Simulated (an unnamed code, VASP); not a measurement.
**Two plane-wave programs on Ga4TeO**

```
Ga Te O
1.0
     5.11357    0.00000    0.00000
    -2.55678    4.42848    0.00000
     0.00000    0.00000    5.10615
Ga Te O
4 1 1
Cartesian
  0.0000 2.9523 1.3013
  0.0000 2.9523 3.8048
  2.5568 1.4762 3.8048
  2.5568 1.4762 1.3013
  0.0000 0.0000 0.0000
  0.0000 0.0000 2.5531
```

Alike in both runs: functional PBE; k mesh 12 × 12 × 8; occupations gaussian, width 0.1 eV; no spin polarisation.

The unnamed code relaxed the structure, and its values are those at the end. VASP's run is a single point on that final structure, the one shown.

```csv
,VASP,unnamed code
version,VASP 6.6.1,unnamed code
potentials or method,"VASP PAW PBE potentials, release 64 (Ga_d, Te, O)","scalar-relativistic, plane waves, PAW"
plane-wave cutoff (eV),520,420
valence electrons in the cell,64,74
```

|  | VASP | unnamed code | unnamed code less VASP |
| --- | --- | --- | --- |
| gap on the k mesh at the Fermi level (eV) | none | none | - |
| pressure (GPa) | 0.0 | 0.0 | -0.02 |

A gap of «none» marks a metal or a gap that the smearing closes. With one functional, cell and mesh, what is left measures potentials, basis and numerics. VASP's potentials hold 64 valence electrons a cell and the unnamed code's 74, so a difference there can come from the potentials and not from the codes.

Spin-orbit coupling is off throughout.

Run times:

|  | unnamed code | VASP |
| --- | --- | --- |
| wall time | 237 s | not given |
| run on | 1 thread | 1 core |
| processor | Arm Neoverse V1 | virtual AMD Turin |
| launch command | `dft run input.yaml --threads 1 --pin off --max-ram 2560MiB --backend cpu --events-out ev --progress --plain --runs-dir out` | `mpirun -np 1 vasp_std > vasp.out` |

Each time is that of a single run on a shared host, so it is rough. The unnamed code's time covers its whole relaxation, of 7 steps. The unnamed code was a development build.
